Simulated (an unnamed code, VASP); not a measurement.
# Se: VASP beside the unnamed code

```
CELL_PARAMETERS angstrom
4.59098 0.00000 0.00000
-2.29549 3.97590 0.00000
0.00000 0.00000 3.06321
ATOMIC_POSITIONS crystal
Se 0.00000 0.00000 0.00000
Se 0.33333 0.66667 0.50000
Se 0.66667 0.33333 0.50000
```

Alike in both runs: task single point; functional LDA; k mesh 9 × 9 × 11; occupations fermi-dirac, width 0.1 eV; no spin polarisation.

```csv
,VASP,unnamed code
version,VASP 6.6.1,unnamed code
potentials or method,"VASP PAW LDA potentials, release 64 (Se)","plane waves (420 eV) with PAW, scalar-relativistic"
plane-wave cutoff (eV),520,420
valence electrons in the cell,18,48
```

```csv
,VASP,unnamed code,unnamed code less VASP
pressure (GPa),4.0,3.8,-0.20
"traceless stress, the component that is largest in VASP (GPa)",-0.09,-0.03,+0.057
```

The unnamed code warns that its potentials were made for another functional, while VASP's fit it. LDA's correlation is that of Perdew and Zunger in VASP and of Perdew and Wang (1992) in the unnamed code. VASP's potentials hold 18 valence electrons a cell and the unnamed code's 48, so a difference there can come from the potentials and not from the codes.

Run times:

|  | VASP | unnamed code |
| --- | --- | --- |
| wall time | not given | 2.8 s |
| run on | 1 core | 2 threads |
| processor | AMD EPYC 9R45 (Zen 5) | AMD EPYC 7R43 (Zen 3) |
| launch command | `mpirun -np 1 vasp_std > vasp.out` | `dft run input.yaml --threads 2 --pin off --max-ram 5120MiB --backend cpu --events-out ev --progress --plain --runs-dir out` |

Each run was timed once on a host shared with other jobs, which can slow it. A run may also have computed things that aren't shown. The unnamed code was a development build. These times show the scale of the cost.
